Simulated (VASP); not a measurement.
NiSO: single point with r2SCAN

System: NiSO, a slab with vacuum.

```
Ni O S
1.0
     3.48271    0.00000    0.00000
    -1.74135    3.01611    0.00000
     0.00000    0.00000   29.09659
Ni O S
1 1 1
Direct
  0.33333 0.66667 0.30891
  0.66667 0.33333 0.33821
  0.66667 0.33333 0.28082
```

This cell differs from its parent crystal: strain +2.0%.

```
Program                : VASP 6.6.1
Task                   : single point
Functional             : r2SCAN
Potentials or basis    : VASP PAW PBE potentials, release 64 (Ni, O, S)
Cutoff                 : 520 eV
k mesh                 : 12 × 12 × 1
Occupations            : gaussian, width 0.01 eV
Spin                   : no spin polarisation
Dipole correction      : yes
Further INCAR settings : ALGO = Normal; EDIFF = 1e-06; NBANDS = 18
```

* Largest force: 0.015 eV/Å
* Band gap on the k mesh: 0.13 eV (least direct gap 0.63 eV)

Forces in eV/Å, atoms in the order of the input:
```
Ni   0.000  0.000 -0.002
O    0.000  0.000 -0.013
S    0.000  0.000  0.015
```

Levels at points of the mesh, in eV from the valence-band top:
| k point | band 7 | band 8 | band 9 | band 10 | band 11 | band 12 | band 13 | band 14 | band 15 | band 16 |
| --- | --- | --- | --- | --- | --- | --- | --- | --- | --- | --- |
| (0.00, 0.00, 0.00) | -3.61 | -2.26 | -1.27 | -1.27 | 0.00 | 0.63 | 0.63 | 3.21 | 3.83 | 4.44 |
| (0.50, 0.00, 0.00) | -4.25 | -2.55 | -2.45 | -1.96 | -1.50 | 0.45 | 2.07 | 5.12 | 6.33 | 7.68 |

Run time: 17 min on 1 thread of Oxide Virtual Turin-like Processor, on a shared host, peak memory 0.48 GiB.

Caveat: the cell differs from its parent crystal (strain +2.0%); the PAW data sets were made with another functional, which shifts forces and pressure a little; the run has no spin polarisation. Spin polarisation is off, so any magnetic state and its effect on volume and gap are missing.
